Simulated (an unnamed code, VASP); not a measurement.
# RuW7S16 in VASP and in the unnamed code

```
Ru W S
1.0
     6.30640    0.00000    0.00000
    -3.15320    5.46150    0.00000
     0.00000    0.00000   12.32300
Ru W S
1 7 16
Direct
  0.19194 0.38129 0.25037
  0.16099 0.81767 0.25034
  0.66252 0.32170 0.25034
  0.65952 0.81745 0.25035
  0.33498 0.16727 0.75036
  0.33514 0.66730 0.75036
  0.83528 0.16727 0.75036
  0.83482 0.66664 0.75036
  0.16854 0.33409 0.62348
  0.16823 0.83404 0.62347
  0.66808 0.33316 0.62328
  0.66878 0.83403 0.62347
  0.31658 0.16603 0.12984
  0.34260 0.68232 0.11728
  0.85232 0.16569 0.12979
  0.82587 0.64864 0.12402
  0.16854 0.33409 0.87723
  0.16823 0.83404 0.87724
  0.66808 0.33316 0.87743
  0.66878 0.83403 0.87724
  0.31661 0.16603 0.37086
  0.34265 0.68245 0.38343
  0.85228 0.16569 0.37091
  0.82587 0.64863 0.37667
```

Alike in both runs: task single point; functional PBEsol; k mesh 3 × 3 × 2; occupations gaussian, width 0.05 eV; collinear spin; Hubbard terms Ru d U = 2.0 eV.

|  | VASP | unnamed code |
| --- | --- | --- |
| version | VASP 6.6.1 | unnamed code |
| potentials or method | VASP PAW PBE potentials, release 64 (Ru_pv, W_sv, S) | scalar-relativistic, plane waves, PAW |
| plane-wave cutoff (eV) | 520 | 420 |
| valence electrons in the cell | 208 | 210 |

VASP gave:

- gap on the k mesh at the Fermi level (eV): 0.42
- least direct gap on the mesh (eV): 0.67
- pressure (GPa): 0.5
- traceless stress, the component that is largest in VASP (GPa): -1.68
- rms of the force components (eV/Å): 0.014

Which values does the unnamed code return?

gap on the k mesh at the Fermi level (eV): 0.41; least direct gap on the mesh (eV): 0.66; pressure (GPa): 0.5; traceless stress, the component that is largest in VASP (GPa): -1.68; rms of the force components (eV/Å): 0.003.

VASP's potentials were made for PBE, not for PBEsol. The programs project onto different local orbitals, so the same U acts differently, and such runs can settle in different states. Atom by atom the forces differ by 0.014 eV/Å (rms over components). VASP's potentials hold 208 valence electrons a cell and the unnamed code's 210, so a difference there can come from the potentials and not from the codes. The unnamed code's warnings: seeded moment not kept, specified occupation not kept.

Neither program's run includes spin-orbit coupling.

How long it took:

|  | VASP | unnamed code |
| --- | --- | --- |
| wall time | not given | 79 s |
| run on | 1 MPI rank | 8 threads |
| processor | AMD EPYC 7R13 (Zen 3) | Intel Xeon Platinum 8259CL (Skylake/Cascade Lake) |
| GPUs | 1 NVIDIA H100 GPU | none |
| launch command | `mpirun -np 1 vasp_std > vasp.out` | `dft run input.yaml --threads 8 --pin off --max-ram 16384MiB --backend cpu --events-out ev --progress --plain --runs-dir out` |

Each run was timed once on a shared host, so it is rough. A time includes anything else that the run computed. The unnamed code was a development build. These times show the scale of the cost.
